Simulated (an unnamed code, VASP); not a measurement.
**Two plane-wave programs on NaCl**

File INCAR:

```
SYSTEM = NaCl
PREC = Accurate
ENCUT = 600
EDIFF = 1E-6
ISMEAR = 0
SIGMA = 0.01
LREAL = .False.
LASPH = .True.
NELM = 60
ALGO = Normal
ISIF = 3
LWAVE = .False.
LCHARG = .False.
IBRION = 2
NSW = 80
EDIFFG = -0.001
```

File KPOINTS:

```
Automatic mesh
0
Gamma
  8 8 8
  0 0 0
```

POSCAR

```
NaCl
1.0
    0.0000000000      2.7321951133      2.7321951133
    2.7321951133      0.0000000000      2.7321951133
    2.7321951133      2.7321951133      0.0000000000
Na Cl
1 1
Direct
    0.0000000000      0.0000000000      0.0000000000
    0.5000000000      0.5000000000      0.5000000000
```

Input for the unnamed code:

```yaml
crystal:
  lattice:
    - [0.0, 2.7321951133, 2.7321951133]
    - [2.7321951133, 0.0, 2.7321951133]
    - [2.7321951133, 2.7321951133, 0.0]
  atoms:
    - { symbol: Na, position: [0.0, 0.0, 0.0] }
    - { symbol: Cl, position: [0.5, 0.5, 0.5] }
basis:
  ecutwfc: 420
kpoints:
  mp_grid: { grid: [8, 8, 8] }
hamiltonian:
  xc: lda
scf:
  occupations: { method: fixed }
output:
  forces: true
  stress: true
  eigenvalues: true
relax:
  adjacent_minimum: "off"
  f_tol: 0.001
  max_steps: 60
  cell: { stress_tol: 0.01 }
```

Alike in both runs: task relaxation of cell and atoms; functional LDA; k mesh 8 × 8 × 8; no spin polarisation.

|  | VASP | unnamed code |
| --- | --- | --- |
| version | VASP 6.6.1 | unnamed code |
| potentials or method | VASP PAW LDA potentials, release 64 (Na_pv, Cl) | scalar-relativistic, plane waves, PAW |
| plane-wave cutoff (eV) | 600 | 420 |
| occupations | gaussian, width 0.01 eV | fixed |
| valence electrons in the cell | 14 | 16 |

```tsv
	VASP	unnamed code	unnamed code less VASP
gap on the k mesh at the Fermi level, each at its own relaxed structure (eV)	5.08	5.07	-0.004
relaxed volume (Å³/atom)	20.41	20.40	-0.018
relaxed length of the cell vector where the two differ most in proportion (Å)	3.865	3.864	-0.0011
```

LDA's correlation is that of Perdew and Zunger in VASP and of Perdew and Wang (1992) in the unnamed code. VASP's potentials hold 14 valence electrons a cell and the unnamed code's 16, so a difference there can come from the potentials and not from the codes.

Run times:

- unnamed code: 2.5 s of wall time on 1 thread of an Arm Neoverse V1, started by `dft run input.yaml --threads 1 --pin off --max-ram 2560MiB --backend cpu --events-out ev --progress --plain --runs-dir out`.

Each run was timed once on a host shared with other jobs, which can slow it. The unnamed code's time covers its whole relaxation, of 2 steps. The unnamed code was a development build. These times show the scale of the cost.
